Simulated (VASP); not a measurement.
# LiHF2 (P-1) in VASP: notebook, part 2 of 2

VASP 6.6.1. Earlier steps stand in the parts before.

## 3. Single point, LDA (strain +0.0175 x Voigt [0, 0, 0, 1, 0, 0])

Contents of INCAR:

```
PREC = Accurate ; ENCUT = 520
EDIFF = 1E-6 ; ISMEAR = 0
SIGMA = 0.05 ; LREAL = False
LASPH = True ; NELM = 100
ALGO = Normal ; ISIF = 2
LWAVE = False ; LCHARG = False
GGA = CA ; NBANDS = 17
```

Contents of KPOINTS:

```
Automatic mesh
0
Gamma
  10 10 6
```

Contents of POSCAR:

```
LiHF2
1.0
    2.4860430577     -1.4443319299     -0.2500849206
    2.4860430577      1.4401762889     -0.2248454736
   -2.8576321075      0.0404443278      4.6222088918
Li H F
1 1 2
Direct
    0.0000000000      0.0000000000      0.0000000000
    0.0000000000      0.0000000000      0.5000000000
    0.1772074550      0.1772074550      0.7624074440
    0.8227925450      0.8227925450      0.2375925560
```

Potentials or basis: VASP PAW LDA potentials, release 64 (Li_sv, H, F).

Run with:

```
cat potpaw_LDA.64/Li_sv/POTCAR potpaw_LDA.64/H/POTCAR potpaw_LDA.64/F/POTCAR > POTCAR
mpirun -np 1 vasp_std > vasp.out
```

OUTCAR:

```text
PREC = Accurate
   ENCUT = 520
   EDIFF = 1E-6
   ISMEAR = 0
   LREAL = False
   LASPH = True
   NELM = 100
   ISIF = 2
   GGA = CA

 ion  position               nearest neighbor table
   1  0.000  0.000  0.000-   4 1.94   3 1.94   4 1.96   3 1.96   3 1.97   4 1.97
   2  0.000  0.000  0.500-   3 1.14   4 1.14
   3  0.177  0.177  0.762-   2 1.14   1 1.94   1 1.96   1 1.97
   4  0.823  0.823  0.238-   2 1.14   1 1.94   1 1.96   1 1.97

  LATTYP: Found a triclinic cell.
 ALAT       =     4.9995070382
[... 675 lines left out ...]
     16      17.0467      0.00000
     17      21.5387      0.00000

 [... further k-points ...]
[... 5 lines left out ...]
  --------------------------------------------------------------------------------------
  -------------------------------------------------------------------------------------
  Total       -0.0935658     -0.0959047      0.1720212     -0.0089335     -0.0921688      0.0227142
  in kB       -4.8069118     -4.9270712      8.8375315     -0.4589544     -4.7351396      1.1669357
  external PRESSURE =      -0.2988172 kB  Pullay stress =       0.0000000 kB

 VOLUME and BASIS-vectors are now :
 -----------------------------------------------------------------------------
  energy-cutoff  :      520.00
  volume of cell :       31.19
      direct lattice vectors                 reciprocal lattice vectors
     2.486043058 -1.444331930 -0.250084921     0.213745303 -0.347862455  0.135189585
     2.486043058  1.440176289 -0.224845474     0.213745303  0.345549727  0.129122229
    -2.857632108  0.040444328  4.622208892     0.021962257 -0.002011995  0.229942318

 POSITION                                       TOTAL-FORCE (eV/Angst)
 -----------------------------------------------------------------------------------
      0.00000      0.00000      0.00000         0.000000      0.000000      0.000000
     -1.42882      0.02022      2.31110         0.000000     -0.000000      0.000000
     -1.29759      0.03010      3.43985         0.010431      0.039090      0.092100
      3.41204      0.00619      0.70743        -0.010431     -0.039090     -0.092100
 -----------------------------------------------------------------------------------
    total drift:                                0.000000      0.000000     -0.000000

  FREE ENERGIE OF THE ION-ELECTRON SYSTEM (eV)
  ---------------------------------------------------
  free  energy   TOTEN  =       -19.8190189819 eV

  energy  without entropy=      -19.8190189819  energy(sigma->0) =      -19.81901898
```

stdout:

```text
POSCAR found type information on POSCAR LiH F
 POSCAR found :  3 types and       4 ions
 scaLAPACK will be used
 LDA part: xc-table for (Slater(with rela. corr.)+CA(PZ))
 , standard interpolation
 POSCAR, INCAR and KPOINTS ok, starting setup
 FFT: planning ... GRIDC
 FFT: planning ... GRID_SOFT
 FFT: planning ... GRID
 WAVECAR not read
 entering main loop
```

Wall time 99 s (1 thread of Intel Xeon Platinum 8259CL at 2.50GHz (Skylake/Cascade Lake), shared host); peak memory 0.24 GiB.

Results:

| Item | Value |
| --- | --- |
| Free energy | -19.8190 eV |
| Largest force | 0.101 eV/Å |
| Band gap on the k mesh | 8.20 eV, indirect (least direct gap 8.44 eV) |

Forces on the atoms (eV/Å):
```
Li   0.000  0.000  0.000
H    0.000  0.000  0.000
F    0.010  0.039  0.092
F   -0.010 -0.039 -0.092
```

Levels at points of the mesh, in eV from the valence-band top:
```
           k point  band 7  band 8  band 9  band 10  band 11  band 12
(0.00, 0.00, 0.00)   -0.34   -0.25   -0.24     8.20    12.93    17.22
(0.50, 0.00, 0.00)   -1.29   -1.24   -0.18    13.48    14.20    14.40
(0.00, 0.50, 0.00)   -1.30   -1.19   -0.20    13.57    14.16    14.26
(0.50, 0.50, 0.00)   -1.30   -1.19   -0.19    13.47    14.18    14.34
(0.00, 0.00, 0.50)   -0.63   -0.05    0.00     9.04    12.65    15.79
(0.50, 0.00, 0.50)   -0.85   -0.66   -0.58    11.70    13.61    16.58
(0.00, 0.50, 0.50)   -0.87   -0.68   -0.62    11.66    13.63    16.35
(0.50, 0.50, 0.50)   -0.86   -0.68   -0.61    11.71    13.62    16.51
```

Caveat: the cell differs from its parent crystal (strain +0.0175 x Voigt [0, 0, 0, 1, 0, 0]); the cutoff is under 1.25 times the usual one of these potentials, so pressure, stress and relaxed cells hold a basis-set (Pulay) error. A k mesh can miss the band edges.

## 4. Single point, LDA (strain +0.0050 x Voigt [0, 0, 0, 1, 0, 0])

Contents of INCAR:

```
SYSTEM = LiHF2
  ALGO = Normal
  EDIFF = 1E-6
  ENCUT = 520
  ISIF = 2
  ISMEAR = 0
  LASPH = .True.
  LCHARG = .True.
  LELF = .True.
  LREAL = .False.
  LVHAR = .True.
  LWAVE = .False.
  NBANDS = 17
  NELM = 100
  PREC = Accurate
  SIGMA = 0.05
```

Contents of KPOINTS:

```
k-points
0
Gamma
  10 10 6
  0 0 0
```

Contents of POSCAR:

```
LiHF2
1.0
    2.4860430577     -1.4428477724     -0.2410708324
    2.4860430577      1.4416604464     -0.2338595618
   -2.8576321075      0.0115555222      4.6222088918
Li H F
1 1 2
Direct
    0.0000000000      0.0000000000      0.0000000000
    0.0000000000      0.0000000000      0.5000000000
    0.1772074550      0.1772074550      0.7624074440
    0.8227925450      0.8227925450      0.2375925560
```

Run with:

```
cat potpaw_LDA.64/Li_sv/POTCAR potpaw_LDA.64/H/POTCAR potpaw_LDA.64/F/POTCAR > POTCAR
mpirun -np 1 vasp_std > vasp.out
```

Run time: 1.8 min. Hardware: 1 thread of Intel Xeon Platinum 8259CL at 2.50GHz (Skylake/Cascade Lake), shared host; peak memory 0.24 GiB.

Results (log left out):

| Quantity | Value |
| --- | --- |
| Free energy | -19.8198 eV |
| Largest force | 0.096 eV/Å |
| Band gap on the k mesh | 8.21 eV, indirect (least direct gap 8.44 eV) |

Forces in eV/Å, atoms in the order of the input:
```
Li   0.000  0.000  0.000
H    0.000  0.000  0.000
F    0.011  0.011  0.095
F   -0.011 -0.011 -0.095
```

Levels at points of the mesh, in eV from the valence-band top:
```tsv
k point	band 5	band 6	band 7	band 8	band 9	band 10	band 11	band 12	band 13	band 14
(0.00, 0.00, 0.00)	-0.41	-0.40	-0.32	-0.23	-0.23	8.21	12.95	17.24	18.65	20.27
(0.50, 0.00, 0.00)	-2.90	-1.76	-1.27	-1.21	-0.17	13.53	14.20	14.36	16.42	18.91
(0.00, 0.50, 0.00)	-2.90	-1.76	-1.28	-1.20	-0.17	13.56	14.19	14.32	16.44	18.92
(0.50, 0.50, 0.00)	-2.92	-1.71	-1.28	-1.18	-0.17	13.48	14.19	14.36	16.40	18.89
(0.00, 0.00, 0.50)	-2.01	-0.61	-0.61	-0.01	0.00	9.06	12.67	15.81	19.89	19.92
(0.50, 0.00, 0.50)	-2.76	-1.68	-0.84	-0.65	-0.58	11.70	13.63	16.52	18.21	18.27
(0.00, 0.50, 0.50)	-2.76	-1.66	-0.85	-0.66	-0.59	11.69	13.64	16.45	18.20	18.34
(0.50, 0.50, 0.50)	-2.75	-1.72	-0.85	-0.65	-0.60	11.73	13.64	16.53	18.18	18.30
```

Caveat: the cell differs from its parent crystal (strain +0.0050 x Voigt [0, 0, 0, 1, 0, 0]); the cutoff is under 1.25 times the usual one of these potentials, so pressure, stress and relaxed cells hold a basis-set (Pulay) error. A k mesh can miss the band edges.

## 5. Single point, LDA (strain +0.0075 x Voigt [0, 0, 0, 1, 0, 0])

Contents of INCAR:

```
SYSTEM = LiHF2
PREC     = Accurate       ! precision mode
ENCUT    = 520            ! plane-wave cutoff, eV
EDIFF    = 1E-6           ! SCF threshold, eV
ISMEAR   = 0              ! smearing method
SIGMA    = 0.05           ! smearing width, eV
LREAL    = .False.        ! projectors in reciprocal space
LASPH    = .True.         ! aspherical terms in the spheres
NELM     = 100            ! most SCF steps
ALGO     = Normal         ! electronic algorithm
ISIF     = 2              ! what is computed and relaxed
LWAVE    = .False.        ! write WAVECAR
LCHARG   = .False.        ! write CHGCAR
GGA      = CA             ! functional
NBANDS   = 17             ! bands
```

Contents of KPOINTS:

```
regular mesh
0
Gamma
  10 10 6
  0 0 0
```

Contents of POSCAR:

```
LiHF2
1.0
    2.4860430577     -1.4431446039     -0.2428736500
    2.4860430577      1.4413636149     -0.2320567442
   -2.8576321075      0.0173332833      4.6222088918
Li H F
1 1 2
Direct
    0.0000000000      0.0000000000      0.0000000000
    0.0000000000      0.0000000000      0.5000000000
    0.1772074550      0.1772074550      0.7624074440
    0.8227925450      0.8227925450      0.2375925560
```

Run with:

```
cat potpaw_LDA.64/Li_sv/POTCAR potpaw_LDA.64/H/POTCAR potpaw_LDA.64/F/POTCAR > POTCAR
mpirun -np 1 vasp_std > vasp.out
```

It took 1.8 min on 1 thread of Intel Xeon Platinum 8259CL at 2.50GHz (Skylake/Cascade Lake), shared host; peak memory 0.24 GiB.

It converged, with:

```
Free energy            : -19.8197 eV
Largest force          : 0.097 eV/Å
Band gap on the k mesh : 8.21 eV, indirect (least direct gap 8.44 eV)
```

Forces in eV/Å, atoms in the order of the input:
```
Li   0.000  0.000  0.000
H    0.000  0.000  0.000
F    0.011  0.017  0.095
F   -0.011 -0.017 -0.095
```

Levels at points of the mesh, in eV from the valence-band top:
| k point | band 7 | band 8 | band 9 | band 10 | band 11 | band 12 |
| --- | --- | --- | --- | --- | --- | --- |
| (0.00, 0.00, 0.00) | -0.33 | -0.23 | -0.23 | 8.21 | 12.95 | 17.23 |
| (0.50, 0.00, 0.00) | -1.27 | -1.22 | -0.17 | 13.52 | 14.20 | 14.37 |
| (0.00, 0.50, 0.00) | -1.28 | -1.20 | -0.18 | 13.56 | 14.18 | 14.31 |
| (0.50, 0.50, 0.00) | -1.28 | -1.18 | -0.18 | 13.48 | 14.19 | 14.36 |
| (0.00, 0.00, 0.50) | -0.62 | -0.02 | 0.00 | 9.06 | 12.66 | 15.81 |
| (0.50, 0.00, 0.50) | -0.84 | -0.65 | -0.58 | 11.70 | 13.63 | 16.53 |
| (0.00, 0.50, 0.50) | -0.85 | -0.66 | -0.59 | 11.68 | 13.64 | 16.43 |
| (0.50, 0.50, 0.50) | -0.85 | -0.66 | -0.60 | 11.73 | 13.64 | 16.52 |

Caveat: the cell differs from its parent crystal (strain +0.0075 x Voigt [0, 0, 0, 1, 0, 0]); the cutoff is under 1.25 times the usual one of these potentials, so pressure, stress and relaxed cells hold a basis-set (Pulay) error. A k mesh can miss the band edges.

## 6. Summary

```tsv
cell	gap on the mesh (eV)	largest force (eV/Å)
a = 2.883, b = 2.885, c = 5.434 Å, angles 121.8, 121.3, 60.0°, 4 atoms	8.21	0.10
a = 2.886, b = 2.882, c = 5.434 Å, angles 121.1, 122.0, 60.0°, 4 atoms	8.20	0.10
a = 2.884, b = 2.883, c = 5.434 Å, angles 121.4, 121.7, 60.0°, 4 atoms	8.21	0.10
a = 2.885, b = 2.883, c = 5.434 Å, angles 121.4, 121.8, 60.0°, 4 atoms	8.21	0.10
```

Alike in all rows: task single point; level LDA; potentials or basis VASP PAW LDA potentials, release 64 (Li_sv, H, F); no spin polarisation; k mesh 10 × 10 × 6; cutoff (eV) 520; smearing gaussian 0.05 eV.

Caveats: the cutoff is under 1.25 times the usual one of these potentials, so pressure, stress and relaxed cells hold a basis-set (Pulay) error.

Total energies depend on the potentials used, so only differences within one code and one set of settings carry meaning.
